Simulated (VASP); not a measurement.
# Tl (Pm-3m) in VASP: single point with LDA

Aim: the single point of Tl with LDA.

Everything below comes from runs of VASP 6.6.1. Logs are shortened: lines on timing, memory, paths and dates and some standing lists are left out, and cuts for length are marked.

## (1) The cell of the first run

The structure is cubic, space group Pm-3m (No. 221). The conventional cell has a = 4.909 Å, b = 4.909 Å, c = 4.909 Å, α = 90.00°, β = 90.00°, γ = 90.00°.

This isn't the form of Tl at room conditions, which is hcp.

## (2) Single point, LDA

File INCAR:

```
  PREC = Accurate
  ENCUT = 500
  EDIFF = 1E-6
  ISMEAR = -1
  SIGMA = 0.1
  LREAL = F
  LASPH = T
  NELM = 120
  ALGO = Normal
  ISIF = 2
  LWAVE = F
  LCHARG = F
  NBANDS = 12
  GGA_COMPAT = F
```

File KPOINTS:

```
Automatic mesh
0
Gamma
  5 5 5
```

File POSCAR:

```
Tl
1.0
    4.9092270000      0.0000000000      0.0000000000
    0.0000000000      4.9092270000      0.0000000000
    0.0000000000      0.0000000000      4.9092270000
Tl
1
Direct
    0.0000000000      0.0000000000      0.0000000000
```

Potentials or basis: VASP PAW LDA potentials, release 64 (Tl_d).

On the command line:

```console
$ cat potpaw_LDA.64/Tl_d/POTCAR > POTCAR
$ mpirun -np 1 vasp_std > vasp.out
```

OUTCAR:

```text
PREC = Accurate
   ENCUT = 500
   EDIFF = 1E-6
   ISMEAR = -1
   LREAL = F
   LASPH = T
   NELM = 120
   ISIF = 2

 ion  position               nearest neighbor table
   1  0.000  0.000  0.000-

  LATTYP: Found a simple cubic cell.
 ALAT       =     4.9092270000

  Lattice vectors:

 A1 = (   4.9092270000,   0.0000000000,   0.0000000000)
 A2 = (   0.0000000000,   4.9092270000,   0.0000000000)
 A3 = (   0.0000000000,   0.0000000000,   4.9092270000)

Analysis of symmetry for initial positions (statically):
=====================================================================
 Subroutine PRICEL returns:
 Original cell was already a primitive cell.

 Routine SETGRP: Setting up the symmetry group for a
 simple cubic supercell.

 Subroutine GETGRP returns: Found 48 space group operations
 (whereof 48 operations were pure point group operations)
 out of a pool of 48 trial point group operations.

The static configuration has the point symmetry O_h .

Analysis of symmetry for dynamics (positions and initial velocities):
=====================================================================
 Subroutine PRICEL returns:
 Original cell was already a primitive cell.

 Routine SETGRP: Setting up the symmetry group for a
 simple cubic supercell.

 Subroutine GETGRP returns: Found 48 space group operations
 (whereof 48 operations were pure point group operations)
 out of a pool of 48 trial point group operations.

The dynamic configuration has the point symmetry O_h .

 Subroutine INISYM returns: Found 48 space group operations
 (whereof 48 operations are pure point group operations),
 and found     1 'primitive' translations

----------------------------------------------------------------------------------------

                                     Primitive cell

  volume of cell :     118.3149

  direct lattice vectors                    reciprocal lattice vectors
     4.909227000  0.000000000  0.000000000     0.203698057  0.000000000  0.000000000
     0.000000000  4.909227000  0.000000000     0.000000000  0.203698057  0.000000000
     0.000000000  0.000000000  4.909227000     0.000000000  0.000000000  0.203698057

  length of vectors
     4.909227000  4.909227000  4.909227000     0.203698057  0.203698057  0.203698057

  position of ions in fractional coordinates (direct lattice)
     0.000000000  0.000000000  0.000000000

  ion indices of the primitive-cell ions
   primitive index   ion index
                 1           1

----------------------------------------------------------------------------------------

 KPOINTS: Automatic mesh

Automatic generation of k-mesh.
 Grid dimensions read from file:
 generate k-points for:    5    5    5

 Generating k-lattice:

  Cartesian coordinates                     Fractional coordinates (reciprocal lattice)
     0.040739611  0.000000000  0.000000000     0.200000000  0.000000000  0.000000000
     0.000000000  0.040739611  0.000000000     0.000000000  0.200000000  0.000000000
     0.000000000  0.000000000  0.040739611     0.000000000  0.000000000  0.200000000

  Length of vectors
     0.040739611  0.040739611  0.040739611

  Shift w.r.t. Gamma in fractional coordinates (k-lattice)
     0.000000000  0.000000000  0.000000000

 Subroutine IBZKPT returns following result:
 ===========================================

 Found     10 irreducible k-points:

 Following reciprocal coordinates:
            Coordinates               Weight
  0.000000  0.000000  0.000000      1.000000
  0.200000  0.000000  0.000000      6.000000
  0.400000  0.000000  0.000000      6.000000
  0.200000  0.200000  0.000000     12.000000
  0.400000  0.200000  0.000000     24.000000
  0.400000  0.400000  0.000000     12.000000
  0.200000  0.200000  0.200000      8.000000
  0.400000  0.200000  0.200000     24.000000
  0.400000  0.400000  0.200000     24.000000
  0.400000  0.400000  0.400000      8.000000
   k-points           NKPTS =     10   k-points in BZ     NKDIM =     10   number of bands    NBANDS=     12
   number of dos      NEDOS =    301   number of ions     NIONS =      1
   total plane-waves  NPLWV =  46656
   dimension x,y,z NGX =    36 NGY =   36 NGZ =   36
   dimension x,y,z NGXF=    72 NGYF=   72 NGZF=   72
   ions per type =               1
   NGX,Y,Z   is equivalent  to a cutoff of  12.19, 12.19, 12.19 a.u.
   NGXF,Y,Z  is equivalent  to a cutoff of  24.38, 24.38, 24.38 a.u.
 SYSTEM =  unknown system
   PREC   = accura    normal or accurate (medium, high low for compatibility)
   ISTART =      0    job   : 0-new  1-cont  2-samecut
   ICHARG =      2    charge: 1-file 2-atom 10-const
   ISPIN  =      1    spin polarized calculation?
   LNONCOLLINEAR =      F non collinear calculations
   LSORBIT =      F    spin-orbit coupling
   LASPH  =      T    aspherical Exc in radial PAW
   ENCUT  =  500.0 eV  36.75 Ry    6.06 a.u.   8.95  8.95  8.95*2*pi/ulx,y,z
   NELM   =    120;   NELMIN=  2; NELMDL= -5     # of ELM steps
   EDIFF  = 0.1E-05   stopping-criterion for ELM
   LREAL  =      F    real-space projection
   EDIFFG = 0.1E-04   stopping-criterion for IOM
   NSW    =      0    number of steps for IOM
   IBRION =     -1    ionic relax: 0-MD 1-quasi-New 2-CG
   NFREE  =      0    steps in history (QN), initial steepest desc. (CG)
   ISIF   =      2    stress and relaxation
   ISYM   =      2    0-nonsym 1-usesym 2-fastsym
   POTIM  = 0.5000    time-step for ionic-motion
   TEBEG  =    0.0;   TEEND  =   0.0 temperature during run
   PSTRESS=    0.0 pullay stress
   NELECT =      13.0000    total number of electrons
   NUPDOWN=      -1.0000    fix difference up-down
   EMIN   =  10.00;   EMAX   =-10.00  energy-range for DOS
   EFERMI =   0.00;   METHOD = LEGACY
   ISMEAR =    -1;   SIGMA  =   0.10  broadening in eV -4-tet -1-fermi 0-gaus
   EFERMI_NEDOS =   21; number of points for ismear=-14 and -15
   IALGO  =     38    algorithm
   IMIX   =      4    mixing-type and parameters
     AMIX     =   0.40;   BMIX     =  1.00
     AMIX_MAG =   1.60;   BMIX_MAG =  1.00
  volume/ion in A,a.u.               =     118.31       798.43
  Fermi-wavevector in a.u.,A,eV,Ry     =   0.784109  1.481750  8.365218  0.614826
  Thomas-Fermi vector in A             =   1.888174
   LORBIT       =      0    0 simple, 1 ext, 2 COOP (PROOUT), +10 PAW based schemes
   GGA     = CA    functional components
   LHFCALC =     F    Hartree Fock is set to
   AEXX    =    0.0000 exact exchange contribution
   IVDW    =     0    specifies the selected vdW correction
   LEPSILON=     F    determine dielectric tensor
   LRPA    =     F    only Hartree local field effects (RPA)
 non-spin polarized calculation
  energy-cutoff  :      500.00
  volume of cell :      118.31
 maximum number of plane-waves:      3034
 NGX is ok and might be reduce to    36
   NGX = 17   NGY = 17   NGZ = 17

 number of electron      12.9999990 magnetization

 Free energy of the ion-electron system (eV)
  ---------------------------------------------------
  ext. energy  EPLUGINS =         0.00000000
  ---------------------------------------------------
  free energy    TOTEN  =        -1.10196130 eV

  energy without entropy =       -1.01924983  energy(sigma->0) =       -1.06060557

 E-fermi :  -0.7957     XC(G=0):  -5.1302

 val. band max:       -0.9262883705   @ k =   0.4000   0.2000   0.2000
 cond. band min:      -0.7864182800   @ k =   0.4000   0.4000   0.0000
 fundamental gap:      0.1398700906
 Fermi energy:        -0.7957151577

 k-point     1 :       0.0000    0.0000    0.0000
  band No.  band energies     occupation
      1     -13.1721      2.00000
      2     -13.1721      2.00000
      3     -13.1510      2.00000
      4     -13.1510      2.00000
      5     -13.1510      2.00000
      6      -7.5633      2.00000
      7       1.0642      0.00000
      8       1.0642      0.00000
      9       1.0642      0.00000
     10       1.7194      0.00000
     11       4.4180      0.00000
     12       4.4180      0.00000

 k-point     2 :       0.2000    0.0000    0.0000
  band No.  band energies     occupation
      1     -13.1719      2.00000
      2     -13.1656      2.00000
      3     -13.1527      2.00000
      4     -13.1527      2.00000
      5     -13.1508      2.00000
      6      -7.4843      2.00000
      7      -0.2164      0.00608
      8       1.1822      0.00000
      9       1.1822      0.00000
     10       2.5330      0.00000
     11       4.6309      0.00000
     12       5.5071      0.00000

 k-point     3 :       0.4000    0.0000    0.0000
  band No.  band energies     occupation
      1     -13.1715      2.00000
      2     -13.1555      2.00000
      3     -13.1555      2.00000
      4     -13.1550      2.00000
      5     -13.1506      2.00000
      6      -7.3437      2.00000
      7      -1.2490      1.97873
      8       1.3994      0.00000
      9       1.3994      0.00000
     10       3.2493      0.00000
     11       5.1275      0.00000
     12       5.1994      0.00000
[... 76 lines left out ...]
 k-point     9 :       0.4000    0.4000    0.2000
  band No.  band energies     occupation
      1     -13.1604      2.00000
      2     -13.1570      2.00000
      3     -13.1570      2.00000
      4     -13.1563      2.00000
      5     -13.1456      2.00000
      6      -7.0709      2.00000
      7      -0.6363      0.33773
      8      -0.5436      0.14872
      9       0.7183      0.00000
     10       2.8880      0.00000
     11       4.7478      0.00000
     12       4.9680      0.00000

 k-point    10 :       0.4000    0.4000    0.4000
  band No.  band energies     occupation
      1     -13.1602      2.00000
      2     -13.1601      2.00000
      3     -13.1601      2.00000
      4     -13.1455      2.00000
      5     -13.1455      2.00000
      6      -6.9493      2.00000
      7      -0.3602      0.02535
      8      -0.2542      0.00886
      9      -0.2542      0.00886
     10       3.2712      0.00000
     11       3.7474      0.00000
     12       3.7474      0.00000

------------------------ aborting loop because EDIFF is reached ----------------------------------------

  FORCE on cell =-STRESS in cart. coord.  units (eV):
  Direction    XX          YY          ZZ          XY          YZ          ZX
  --------------------------------------------------------------------------------------
  -------------------------------------------------------------------------------------
  Total       -1.1246126     -1.1246126     -1.1246126      0.0000000      0.0000000      0.0000000
  in kB      -15.2290979    -15.2290979    -15.2290979      0.0000000      0.0000000      0.0000000
  external PRESSURE =     -15.2290979 kB  Pullay stress =       0.0000000 kB

 VOLUME and BASIS-vectors are now :
 -----------------------------------------------------------------------------
  energy-cutoff  :      500.00
  volume of cell :      118.31
      direct lattice vectors                 reciprocal lattice vectors
     4.909227000  0.000000000  0.000000000     0.203698057  0.000000000  0.000000000
     0.000000000  4.909227000  0.000000000     0.000000000  0.203698057  0.000000000
     0.000000000  0.000000000  4.909227000     0.000000000  0.000000000  0.203698057

 POSITION                                       TOTAL-FORCE (eV/Angst)
 -----------------------------------------------------------------------------------
      0.00000      0.00000      0.00000         0.000000      0.000000      0.000000
 -----------------------------------------------------------------------------------
    total drift:                                0.000000     -0.000000     -0.000000

  FREE ENERGIE OF THE ION-ELECTRON SYSTEM (eV)
  ---------------------------------------------------
  free  energy   TOTEN  =        -1.1019613030 eV

  energy  without entropy=       -1.0192498348  energy(sigma->0) =       -1.06060557
```

Run time: 10 s. Hardware: 1 thread of Intel Xeon 8259CL, shared host; peak memory 0.17 GiB.

What came out:

- Free energy: -1.1020 eV
- Pressure: -1.5 GPa
- Band gap on the k mesh: zero (an odd number of electrons rules out a gap without spin polarisation)

Caveat: spin-orbit coupling is left out, which moves the levels of the heavy elements.
